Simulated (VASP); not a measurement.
# MnSi6 (Pm-3m) in VASP: a series of runs

Runs on MnSi6. Level: PBE. Tasks: single point.

Program: VASP 6.6.1. These are calculated values, not measurements. Logs are shortened: lines on timing, memory, paths and dates and some standing lists are left out, and cuts for length are marked.

**1. The cell of the first run**

It takes space group Pm-3m (No. 221, cubic). Conventional cell: a = 4.922 Å, b = 4.922 Å, c = 4.922 Å, α = 90.00°, β = 90.00°, γ = 90.00°. Mn (site symmetry m-3m) has 24 Si at 3.63 Å and 6 Mn at 4.92 Å within 5.0 Å. Si (site symmetry 4mm) has 5 Si at 2.02 to 2.07 Å within 2.7 Å.

The cell was generated, and may not be a known phase.

**2. Single point, PBE, collinear spin, ferromagnetic start**

The input, INCAR:

```
ALGO     = All            # electronic algorithm
EDIFF    = 1E-6           # SCF threshold, eV
ENCUT    = 540            # plane-wave cutoff, eV
GGA      = PE             # functional
GGA_COMPAT= F            
ISEARCH  = 1            
ISIF     = 2              # what is computed and relaxed
ISMEAR   = 0              # smearing method
ISPIN    = 2              # spin polarisation
KPAR     = 4            
LASPH    = T              # aspherical terms in the spheres
LCHARG   = F              # write CHGCAR
LMAXMIX  = 4              # l up to which the mixer works
LORBIT   = 11             # projections on sites
LREAL    = F              # projectors in reciprocal space
LWAVE    = F              # write WAVECAR
MAGMOM   = 4 0 0 0 0 0 0  # initial moments
NBANDS   = 32             # bands
NELM     = 300            # most SCF steps
PREC     = Accurate       # precision mode
SIGMA    = 0.1            # smearing width, eV
```

The input, KPOINTS:

```
k-points
0
Gamma
  4 4 4
```

The input, POSCAR:

```
MnSi6
1.0
    4.9216199300      0.0000000000      0.0000000000
    0.0000000000      4.9216199300      0.0000000000
    0.0000000000      0.0000000000      4.9216199300
Mn Si
1 6
Direct
    0.0000000000      0.0000000000      0.0000000000
    0.2099999900      0.5000000000      0.5000000000
    0.5000000000      0.2099999900      0.5000000000
    0.7900000100      0.5000000000      0.5000000000
    0.5000000000      0.7900000100      0.5000000000
    0.5000000000      0.5000000000      0.2099999900
    0.5000000000      0.5000000000      0.7900000100
```

Potentials or basis: VASP PAW PBE potentials, release 64 (Mn_pv, Si).

Started as:

```console
$ cat potpaw_PBE.64/Mn_pv/POTCAR potpaw_PBE.64/Si/POTCAR > POTCAR
$ mpirun -np 4 vasp_std > vasp.out
```

OUTCAR:

```text
EDIFF = 1E-6
   ENCUT = 540
   GGA = PE
   ISIF = 2
   ISMEAR = 0
   ISPIN = 2
   LASPH = T
   LORBIT = 11
   LREAL = F
   NELM = 300
   PREC = Accurate

 ion  position               nearest neighbor table
   1  0.000  0.000  0.000-
   2  0.210  0.500  0.500-   3 2.02   5 2.02   6 2.02   7 2.02   4 2.07   4 2.85
   3  0.500  0.210  0.500-   2 2.02   4 2.02   6 2.02   7 2.02   5 2.07   5 2.85
   4  0.790  0.500  0.500-   3 2.02   5 2.02   6 2.02   7 2.02   2 2.07   2 2.85
   5  0.500  0.790  0.500-   2 2.02   4 2.02   6 2.02   7 2.02   3 2.07   3 2.85
   6  0.500  0.500  0.210-   2 2.02   3 2.02   4 2.02   5 2.02   7 2.07   7 2.85
   7  0.500  0.500  0.790-   2 2.02   3 2.02   4 2.02   5 2.02   6 2.07   6 2.85

  LATTYP: Found a simple cubic cell.
 ALAT       =     4.9216199300

  Lattice vectors:

 A1 = (   4.9216199300,   0.0000000000,   0.0000000000)
 A2 = (   0.0000000000,   4.9216199300,   0.0000000000)
 A3 = (   0.0000000000,   0.0000000000,   4.9216199300)

Analysis of symmetry for initial positions (statically):
=====================================================================
 Subroutine PRICEL returns:
 Original cell was already a primitive cell.

 Routine SETGRP: Setting up the symmetry group for a
 simple cubic supercell.

 Subroutine GETGRP returns: Found 48 space group operations
 (whereof 48 operations were pure point group operations)
 out of a pool of 48 trial point group operations.

The static configuration has the point symmetry O_h .

Analysis of symmetry for dynamics (positions and initial velocities):
=====================================================================
 Subroutine PRICEL returns:
 Original cell was already a primitive cell.

 Routine SETGRP: Setting up the symmetry group for a
 simple cubic supercell.

 Subroutine GETGRP returns: Found 48 space group operations
 (whereof 48 operations were pure point group operations)
 out of a pool of 48 trial point group operations.

The dynamic configuration has the point symmetry O_h .

Analysis of structural, dynamic, and magnetic symmetry:
=====================================================================
 Subroutine PRICEL returns:
 Original cell was already a primitive cell.

 Routine SETGRP: Setting up the symmetry group for a
 simple cubic supercell.

 Subroutine GETGRP returns: Found 48 space group operations
 (whereof 48 operations were pure point group operations)
 out of a pool of 48 trial point group operations.

The overall configuration has the point symmetry O_h .

 Subroutine INISYM returns: Found 48 space group operations
 (whereof 48 operations are pure point group operations),
 and found     1 'primitive' translations

----------------------------------------------------------------------------------------

                                     Primitive cell

  volume of cell :     119.2132

  direct lattice vectors                    reciprocal lattice vectors
     4.921619930  0.000000000  0.000000000     0.203185133  0.000000000  0.000000000
     0.000000000  4.921619930  0.000000000     0.000000000  0.203185133  0.000000000
     0.000000000  0.000000000  4.921619930     0.000000000  0.000000000  0.203185133

  length of vectors
     4.921619930  4.921619930  4.921619930     0.203185133  0.203185133  0.203185133

  position of ions in fractional coordinates (direct lattice)
     0.000000000  0.000000000  0.000000000
     0.209999990  0.500000000  0.500000000
     0.500000000  0.209999990  0.500000000
     0.790000010  0.500000000  0.500000000
     0.500000000  0.790000010  0.500000000
     0.500000000  0.500000000  0.209999990
     0.500000000  0.500000000  0.790000010

  ion indices of the primitive-cell ions
   primitive index   ion index
                 1           1
                 2           2
                 3           3
                 4           4
                 5           5
[... 36 lines left out ...]
  0.500000  0.500000  0.000000      3.000000
  0.250000  0.250000  0.250000      8.000000
  0.500000  0.250000  0.250000     12.000000
  0.500000  0.500000  0.250000      6.000000
  0.500000  0.500000  0.500000      1.000000
   k-points           NKPTS =     10   k-points in BZ     NKDIM =     10   number of bands    NBANDS=     32
   number of dos      NEDOS =    301   number of ions     NIONS =      7
   total plane-waves  NPLWV =  64000
   dimension x,y,z NGX =    40 NGY =   40 NGZ =   40
   dimension x,y,z NGXF=    80 NGYF=   80 NGZF=   80
   ions per type =               1   6
   NGX,Y,Z   is equivalent  to a cutoff of  13.51, 13.51, 13.51 a.u.
   NGXF,Y,Z  is equivalent  to a cutoff of  27.02, 27.02, 27.02 a.u.
 SYSTEM =  unknown system
   PREC   = accura    normal or accurate (medium, high low for compatibility)
   ISTART =      0    job   : 0-new  1-cont  2-samecut
   ICHARG =      2    charge: 1-file 2-atom 10-const
   ISPIN  =      2    spin polarized calculation?
   LNONCOLLINEAR =      F non collinear calculations
   LSORBIT =      F    spin-orbit coupling
   LASPH  =      T    aspherical Exc in radial PAW
   ENCUT  =  540.0 eV  39.69 Ry    6.30 a.u.   9.33  9.33  9.33*2*pi/ulx,y,z
   NELM   =    300;   NELMIN=  2; NELMDL= -5     # of ELM steps
   EDIFF  = 0.1E-05   stopping-criterion for ELM
   LREAL  =      F    real-space projection
   EDIFFG = 0.1E-04   stopping-criterion for IOM
   NSW    =      0    number of steps for IOM
   IBRION =     -1    ionic relax: 0-MD 1-quasi-New 2-CG
   NFREE  =      0    steps in history (QN), initial steepest desc. (CG)
   ISIF   =      2    stress and relaxation
   ISYM   =      2    0-nonsym 1-usesym 2-fastsym
   POTIM  = 0.5000    time-step for ionic-motion
   TEBEG  =    0.0;   TEEND  =   0.0 temperature during run
   PSTRESS=    0.0 pullay stress
   NELECT =      37.0000    total number of electrons
   NUPDOWN=      -1.0000    fix difference up-down
   EMIN   =  10.00;   EMAX   =-10.00  energy-range for DOS
   EFERMI =   0.00;   METHOD = LEGACY
   ISMEAR =     0;   SIGMA  =   0.10  broadening in eV -4-tet -1-fermi 0-gaus
   EFERMI_NEDOS =   21; number of points for ismear=-14 and -15
   IALGO  =     58    algorithm
   IMIX   =      4    mixing-type and parameters
     AMIX     =   0.40;   BMIX     =  1.00
     AMIX_MAG =   1.60;   BMIX_MAG =  1.00
  volume/ion in A,a.u.               =      17.03       114.93
  Fermi-wavevector in a.u.,A,eV,Ry     =   1.108411  2.094592 16.715765  1.228574
  Thomas-Fermi vector in A             =   2.244937
   LORBIT       =     11    0 simple, 1 ext, 2 COOP (PROOUT), +10 PAW based schemes
   GGA     = PE    functional components
   LHFCALC =     F    Hartree Fock is set to
   AEXX    =    0.0000 exact exchange contribution
   IVDW    =     0    specifies the selected vdW correction
   LEPSILON=     F    determine dielectric tensor
   LRPA    =     F    only Hartree local field effects (RPA)
 spin polarized calculation
 Gauss-broadening in eV      SIGMA  =   0.10
  energy-cutoff  :      540.00
  volume of cell :      119.21
 maximum number of plane-waves:      3448
 NGX is ok and might be reduce to    40

 number of electron      36.9999992 magnetization       4.4391021

 Free energy of the ion-electron system (eV)
  ---------------------------------------------------
  ext. energy  EPLUGINS =         0.00000000
  ---------------------------------------------------
  free energy    TOTEN  =       -22.44997044 eV

  energy without entropy =      -22.43419642  energy(sigma->0) =      -22.44208343

 E-fermi :   7.8298     XC(G=0):  -9.9910

 val. band max:        7.7869308810   @ k =   0.2500   0.2500   0.0000
 cond. band min:       7.8510003689   @ k =   0.0000   0.0000   0.0000
 fundamental gap:      0.0640694880
 Fermi energy:         7.8297950921

 spin component 1

 k-point     1 :       0.0000    0.0000    0.0000
  band No.  band energies     occupation
      1     -43.1450      1.00000
      2     -43.1450      1.00000
      3     -43.1450      1.00000
      4      -9.8932      1.00000
      5      -2.3395      1.00000
      6      -2.3395      1.00000
[... 319 lines left out ...]
     29      11.1357      0.00000
     30      11.1357      0.00000
 Fermi energy:         7.8297950921

 spin component 2

 k-point     1 :       0.0000    0.0000    0.0000
  band No.  band energies     occupation
      1     -38.5484      1.00000
      2     -38.5484      1.00000
      3     -38.5484      1.00000
      4      -9.9160      1.00000
      5      -2.3725      1.00000
      6      -2.3725      1.00000
[... 319 lines left out ...]
     29      11.0445      0.00000
     30      11.0445      0.00000
 [bands above 30 left out]

------------------------ aborting loop because EDIFF is reached ----------------------------------------

  FORCE on cell =-STRESS in cart. coord.  units (eV):
  Direction    XX          YY          ZZ          XY          YZ          ZX
  --------------------------------------------------------------------------------------
  -------------------------------------------------------------------------------------
  Total       47.7877846     47.7877846     47.7877846      0.0000000     -0.0000000      0.0000000
  in kB      642.2487427    642.2487427    642.2487427      0.0000000     -0.0000000      0.0000000
  external PRESSURE =     642.2487427 kB  Pullay stress =       0.0000000 kB

 VOLUME and BASIS-vectors are now :
 -----------------------------------------------------------------------------
  energy-cutoff  :      540.00
  volume of cell :      119.21
      direct lattice vectors                 reciprocal lattice vectors
     4.921619930  0.000000000  0.000000000     0.203185133  0.000000000  0.000000000
     0.000000000  4.921619930  0.000000000     0.000000000  0.203185133  0.000000000
     0.000000000  0.000000000  4.921619930     0.000000000  0.000000000  0.203185133

 POSITION                                       TOTAL-FORCE (eV/Angst)
 -----------------------------------------------------------------------------------
      0.00000      0.00000      0.00000         0.000000      0.000000      0.000000
      1.03354      2.46081      2.46081       -10.482916      0.000000     -0.000000
      2.46081      1.03354      2.46081         0.000000    -10.482916      0.000000
      3.88808      2.46081      2.46081        10.482916      0.000000      0.000000
      2.46081      3.88808      2.46081        -0.000000     10.482916     -0.000000
      2.46081      2.46081      1.03354        -0.000000      0.000000    -10.482916
      2.46081      2.46081      3.88808         0.000000      0.000000     10.482916
 -----------------------------------------------------------------------------------
    total drift:                                0.000000     -0.000000      0.000000

  FREE ENERGIE OF THE ION-ELECTRON SYSTEM (eV)
  ---------------------------------------------------
  free  energy   TOTEN  =       -22.4499704396 eV

  energy  without entropy=      -22.4341917660  energy(sigma->0) =      -22.44208110

 total charge

# of ion       s       p       d       tot
------------------------------------------
    1        0.374   6.018   4.845  11.237
    2        0.820   1.231   0.000   2.051
    3        0.820   1.231   0.000   2.051
    4        0.820   1.231   0.000   2.051
    5        0.820   1.231   0.000   2.051
    6        0.820   1.231   0.000   2.051
    7        0.820   1.231   0.000   2.051
--------------------------------------------------
tot          5.294  13.405   4.845  23.545

 magnetization (x)

# of ion       s       p       d       tot
------------------------------------------
    1        0.099   0.008   4.267   4.374
    2       -0.000  -0.005   0.000  -0.005
    3       -0.000  -0.005   0.000  -0.005
    4       -0.000  -0.005   0.000  -0.005
    5       -0.000  -0.005   0.000  -0.005
    6       -0.000  -0.005   0.000  -0.005
    7       -0.000  -0.005   0.000  -0.005
--------------------------------------------------
tot          0.098  -0.023   4.267   4.342
```

Run time: 2.4 min. Hardware: 4 MPI ranks of AMD EPYC, shared host; peak memory 0.33 GiB.

Results:

* Free energy: -22.4500 eV
* Pressure: 64.2 GPa
* Largest force: 10.483 eV/Å
* Net moment: 4.44 μB per cell
* Site moments: Mn +4.37; Si -0.01 μB
* Valence electrons inside the program's atomic spheres: Mn 11.24; Si 2.05

Forces in eV/Å, atoms in the order of the input:
```
Mn    0.000   0.000   0.000
Si  -10.483   0.000   0.000
Si    0.000 -10.483   0.000
Si   10.483   0.000   0.000
Si    0.000  10.483   0.000
Si    0.000   0.000 -10.483
Si    0.000   0.000  10.483
```

Caveat: the cell stands under pressure; forces of over 1 eV/Å act on the atoms, so gaps and moduli don't describe the material at rest.

**3. Single point, PBE, collinear spin, ferromagnetic start**

This run uses another cell than the first one, of 29.09 Å³/atom.

The input, INCAR:

```
  PREC = Accurate
  ENCUT = 520
  EDIFF = 1E-6
  ISMEAR = 0
  SIGMA = 0.1
  LREAL = False
  LASPH = True
  NELM = 150
  ALGO = Normal
  ISIF = 2
  LWAVE = False
  LCHARG = True
  ISPIN = 2
  MAGMOM = 5.5 0 0 0 0 0 0
  LORBIT = 11
  LMAXMIX = 4
  GGA = PE
  LELF = True
  LVHAR = True
  NBANDS = 32
```

The input, KPOINTS:

```
regular mesh
0
Gamma
  8 8 8
```

The input, POSCAR:

```
MnSi6
1.0
    5.8833294383      0.0000000000      0.0000000000
    0.0000000000      5.8833294383      0.0000000000
    0.0000000000      0.0000000000      5.8833294383
Mn Si
1 6
Direct
    0.0000000000      0.0000000000      0.0000000000
    0.2040433517      0.5000000000      0.5000000000
    0.5000000000      0.2040433517      0.5000000000
    0.7959566483      0.5000000000      0.5000000000
    0.5000000000      0.7959566483      0.5000000000
    0.5000000000      0.5000000000      0.2040433517
    0.5000000000      0.5000000000      0.7959566483
```

Potentials or basis: VASP PAW PBE potentials, release 64 (Mn_pv, Si).

Started as:

```console
$ cat potpaw_PBE.64/Mn_pv/POTCAR potpaw_PBE.64/Si/POTCAR > POTCAR
$ mpirun -np 1 vasp_std > vasp.out
```

OUTCAR:

```text
PREC = Accurate
   ENCUT = 520
   EDIFF = 1E-6
   ISMEAR = 0
   LREAL = False
   LASPH = True
   NELM = 150
   ISIF = 2
   ISPIN = 2
   LORBIT = 11
   GGA = PE

 ion  position               nearest neighbor table
   1  0.000  0.000  0.000-
   2  0.204  0.500  0.500-   4 2.40   3 2.46   5 2.46   6 2.46   7 2.46
   3  0.500  0.204  0.500-   5 2.40   4 2.46   2 2.46   6 2.46   7 2.46
   4  0.796  0.500  0.500-   2 2.40   3 2.46   5 2.46   6 2.46   7 2.46
   5  0.500  0.796  0.500-   3 2.40   2 2.46   4 2.46   6 2.46   7 2.46
   6  0.500  0.500  0.204-   7 2.40   3 2.46   4 2.46   5 2.46   2 2.46
   7  0.500  0.500  0.796-   6 2.40   3 2.46   4 2.46   5 2.46   2 2.46

  LATTYP: Found a simple cubic cell.
 ALAT       =     5.8833294383

  Lattice vectors:

 A1 = (   5.8833294383,   0.0000000000,   0.0000000000)
 A2 = (   0.0000000000,   5.8833294383,   0.0000000000)
 A3 = (   0.0000000000,   0.0000000000,   5.8833294383)

Analysis of symmetry for initial positions (statically):
=====================================================================
 Subroutine PRICEL returns:
 Original cell was already a primitive cell.

[... 1803 lines left out ...]
  external PRESSURE =      -0.3048913 kB  Pullay stress =       0.0000000 kB

 VOLUME and BASIS-vectors are now :
 -----------------------------------------------------------------------------
  energy-cutoff  :      520.00
  volume of cell :      203.64
      direct lattice vectors                 reciprocal lattice vectors
     5.883329438  0.000000000  0.000000000     0.169971784  0.000000000  0.000000000
     0.000000000  5.883329438  0.000000000     0.000000000  0.169971784  0.000000000
     0.000000000  0.000000000  5.883329438     0.000000000  0.000000000  0.169971784

 POSITION                                       TOTAL-FORCE (eV/Angst)
 -----------------------------------------------------------------------------------
      0.00000      0.00000      0.00000         0.000000      0.000000     -0.000000
      1.20045      2.94166      2.94166         0.006268      0.000000     -0.000000
      2.94166      1.20045      2.94166         0.000000      0.006268     -0.000000
      4.68288      2.94166      2.94166        -0.006268     -0.000000     -0.000000
      2.94166      4.68288      2.94166        -0.000000     -0.006268     -0.000000
      2.94166      2.94166      1.20045         0.000000      0.000000      0.006268
      2.94166      2.94166      4.68288        -0.000000     -0.000000     -0.006268
 -----------------------------------------------------------------------------------
    total drift:                                0.000000     -0.000000     -0.000000

  FREE ENERGIE OF THE ION-ELECTRON SYSTEM (eV)
  ---------------------------------------------------
  free  energy   TOTEN  =       -33.1646747534 eV

  energy  without entropy=      -33.1342497334  energy(sigma->0) =      -33.14946224

 total charge

# of ion       s       p       d       tot
------------------------------------------
    1        0.410   5.988   4.777  11.175
    2        0.831   0.784   0.000   1.615
    3        0.831   0.784   0.000   1.615
    4        0.831   0.784   0.000   1.615
    5        0.831   0.784   0.000   1.615
    6        0.831   0.784   0.000   1.615
    7        0.831   0.784   0.000   1.615
--------------------------------------------------
tot          5.394  10.695   4.777  20.866

 magnetization (x)

# of ion       s       p       d       tot
------------------------------------------
    1        0.124   0.002   4.459   4.586
    2       -0.004  -0.016   0.000  -0.020
    3       -0.004  -0.016   0.000  -0.020
    4       -0.004  -0.016   0.000  -0.020
    5       -0.004  -0.016   0.000  -0.020
    6       -0.004  -0.016   0.000  -0.020
    7       -0.004  -0.016   0.000  -0.020
--------------------------------------------------
tot          0.100  -0.092   4.459   4.468
```

Run time: 20 min. Hardware: 1 thread of Intel Xeon 8481C, shared host; peak memory 0.59 GiB.

Results:

| Item | Value |
| --- | --- |
| Free energy | -33.1647 eV |
| Pressure | 0.0 GPa |
| Largest force | 0.006 eV/Å |
| Net moment | 4.49 μB per cell |
| Site moments | Mn +4.59; Si -0.02 μB |
| Valence electrons inside the program's atomic spheres | Mn 11.18; Si 1.61 |

Forces in eV/Å, atoms in the order of the input:
```
Mn   0.000  0.000  0.000
Si   0.006  0.000  0.000
Si   0.000  0.006  0.000
Si  -0.006  0.000  0.000
Si   0.000 -0.006  0.000
Si   0.000  0.000  0.006
Si   0.000  0.000 -0.006
```
